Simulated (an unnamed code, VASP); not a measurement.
# LiHF2 in VASP and in the unnamed code

```
CELL_PARAMETERS angstrom
2.54750 -1.53490 0.00000
2.54750 1.53490 0.00000
-2.52694 0.00000 4.20152
ATOMIC_POSITIONS crystal
Li 0.00000 0.00000 0.00000
H 0.00000 0.00000 0.50000
F 0.20980 0.20980 0.75070
F 0.79020 0.79020 0.24930
```

Alike in both runs: task single point; functional LDA; k mesh 8 × 8 × 4; occupations gaussian, width 0.1 eV; no spin polarisation.

```csv
,VASP,unnamed code
version,VASP 6.6.1,unnamed code
potentials or method,"VASP PAW LDA potentials, release 64 (Li_sv, H, F), cutoff 520 eV","scalar-relativistic, plane waves, PAW"
valence electrons in the cell,18,18
```

The unnamed code gave:

| Property | Result |
| --- | --- |
| gap on the k mesh at the Fermi level (eV) | 8.19 |
| least direct gap on the mesh (eV) | 8.29 |
| rms of the force components (eV/Å) | 0.087 |

Question: What did VASP give for the same quantities?

Answer: gap on the k mesh at the Fermi level (eV): 8.16; least direct gap on the mesh (eV): 8.27; rms of the force components (eV/Å): 0.122.

LDA's correlation is that of Perdew and Zunger in VASP and of Perdew and Wang (1992) in the unnamed code. Atom by atom the forces differ by 0.043 eV/Å (rms over components).

Noted on VASP's run: the cutoff is short for stress, so the pressure is rough.
